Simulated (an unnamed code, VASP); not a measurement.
**Two plane-wave programs on Al3VN4**

```
Al V N
1.0
     4.67027    0.00000    0.00000
     0.00000    4.67027    0.00000
     0.00000    0.00000    4.67027
Al V N
3 1 4
Direct
  0.50000 0.00000 0.50000
  0.50000 0.50000 0.00000
  0.00000 0.50000 0.50000
  0.00000 0.00000 0.00000
  0.00000 0.50000 0.00000
  0.50000 0.50000 0.50000
  0.00000 0.00000 0.50000
  0.50000 0.00000 0.00000
```

Alike in both runs: task relaxation of cell and atoms; functional PBE; k mesh 4 × 4 × 4; occupations gaussian, width 0.1 eV; collinear spin.

|  | VASP | unnamed code |
| --- | --- | --- |
| version | VASP 6.6.1 | unnamed code |
| potentials or method | VASP PAW PBE potentials, release 64 (Al, V_sv, N), cutoff 600 eV | scalar-relativistic, plane waves, PAW |
| valence electrons in the cell | 42 | 42 |

The unnamed code gave:

- gap on the k mesh at the Fermi level, each at its own relaxed structure (eV): none
- net moment per atom (μB): 0.20
- size of the moment on the site where the two differ most (μB): 1.14
- relaxed volume (Å³/atom): 8.66
- relaxed length of the cell vector where the two differ most in proportion (Å): 4.108

Q: What did VASP give for the same quantities?

A: gap on the k mesh at the Fermi level, each at its own relaxed structure (eV): none; net moment per atom (μB): 0.00; size of the moment on the site where the two differ most (μB): 0.00; relaxed volume (Å³/atom): 8.59; relaxed length of the cell vector where the two differ most in proportion (Å): 4.097.

The net moments are unlike, so the other rows may belong to different states. Site moments also hang on the region over which each program counts them. A gap of «none» marks a metal or a gap that the smearing closes.

Noted on VASP's run: the volume moved by over 15 %.

Time and hardware:

- unnamed code: 30 s of wall time on 1 thread of an Arm Neoverse V1, started by `dft run input.yaml --threads 1 --pin off --max-ram 2560MiB --backend cpu --events-out ev --progress --plain --runs-dir out`.

Each time is that of a single run on a host shared with other jobs, which can slow it. The unnamed code's time covers its whole relaxation, of 6 steps. The unnamed code was a development build. These times show the scale of the cost.
